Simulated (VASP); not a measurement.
Fe: single point with PBEsol

The system is Fe.

```
Fe
1.0
     2.41948    0.00000    0.00000
    -1.20974    2.09533    0.00000
     0.00000    0.00000    7.78829
Fe
4
Direct
  0.00000 0.00000 0.00000
  0.00000 0.00000 0.50000
  0.33333 0.66667 0.25000
  0.66667 0.33333 0.75000
```

This isn't the form of Fe at room conditions, which is bcc.

```json
{
  "Program": "VASP 6.6.1",
  "Task": "single point",
  "Functional": "PBEsol",
  "Potentials or basis": "VASP PAW PBE potentials, release 64 (Fe)",
  "Cutoff": "520 eV",
  "k mesh": "14 × 14 × 4",
  "Occupations": "fermi-dirac, width 0.1 eV",
  "Spin": "no spin polarisation"
}
```

```yaml
Pressure: -0.4 GPa
Band_gap_on_the_k_mesh: zero (bands 16 and 17 overlap by 1.76 eV)
```

Levels at points of the mesh, in eV from the Fermi level:
```tsv
k point	band 13	band 14	band 15	band 16	band 17	band 18	band 19	band 20
(0.00, 0.00, 0.00)	-1.47	-1.39	-1.39	-0.49	-0.49	-0.01	-0.01	0.30
(0.50, 0.00, 0.00)	-0.57	0.86	0.97	0.98	1.06	1.06	1.18	1.22
(0.00, 0.00, 0.50)	-1.60	-1.60	-1.25	-1.25	-0.23	-0.23	-0.23	-0.23
(0.50, 0.00, 0.50)	-0.43	-0.43	0.55	0.55	1.00	1.00	1.16	1.16
```

Wall time 52 s on 1 thread of Intel(R) Xeon(R) Platinum 8375C CPU @ 2.90GHz (Ice Lake) (shared host), peak memory 0.18 GiB.

Caveat: the PAW data sets were made with another functional, which shifts forces and pressure a little; the run has no spin polarisation. Spin polarisation is off, so any magnetic state and its effect on volume and gap are missing.
